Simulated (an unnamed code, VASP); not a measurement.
**Two plane-wave programs on TeMo5**

```xyz
12
Lattice="0.0000 0.0000 4.8031 5.1177 0.0000 0.0000 0.0000 8.8642 0.0000" Properties=species:S:1:pos:R:3 pbc="T T T"
Te    2.5589    4.4321    4.8031
Te    0.0000    8.8642    4.8031
Mo    5.1177    4.4321    2.4016
Mo    2.5589    8.8642    2.4016
Mo    1.2794    2.2160    2.4016
Mo    3.8383    6.6481    2.4016
Mo    3.8383    2.2160    2.4016
Mo    1.2794    6.6481    2.4016
Mo    5.1177    2.9547    0.0000
Mo    2.5589    7.3868    0.0000
Mo    2.5589    1.4774    0.0000
Mo    0.0000    5.9095    0.0000
```

Alike in both runs: task single point; functional PBE; k mesh 4 × 4 × 4; occupations gaussian, width 0.2 eV; no spin polarisation.

|  | VASP | unnamed code |
| --- | --- | --- |
| version | VASP 6.6.1 | unnamed code |
| potentials or method | VASP PAW PBE potentials, release 64 (Te, Mo_sv) | scalar-relativistic, plane waves, PAW |
| plane-wave cutoff (eV) | 500 | 420 |
| valence electrons in the cell | 152 | 172 |

```tsv
	VASP	unnamed code	unnamed code less VASP
gap on the k mesh at the Fermi level (eV)	none	none	-
pressure (GPa)	0.3	0.0	-0.32
traceless stress, the component that is largest in VASP (GPa)	0.45	0.44	-0.008
rms of the force components (eV/Å)	0.022	0.022	0.0000
```

Atom by atom the forces differ by 0.000 eV/Å (rms over components). A gap of «none» marks a metal or a gap that the smearing closes. With one functional, cell and mesh, what is left measures potentials, basis and numerics. VASP's potentials hold 152 valence electrons a cell and the unnamed code's 172, so a difference there can come from the potentials and not from the codes.

Neither program's run includes spin-orbit coupling.

How long it took:

- unnamed code: 14 s of wall time on 1 thread of an Intel Xeon 6975P-C (Granite Rapids), started by `dft run input.yaml --threads 1 --pin off --max-ram 2560MiB --backend cpu --events-out ev --progress --plain --runs-dir out`.

Each time is that of a single run on a host shared with other jobs, which can slow it. A run may also have computed things that aren't shown. The unnamed code was a development build. These times show the scale of the cost.
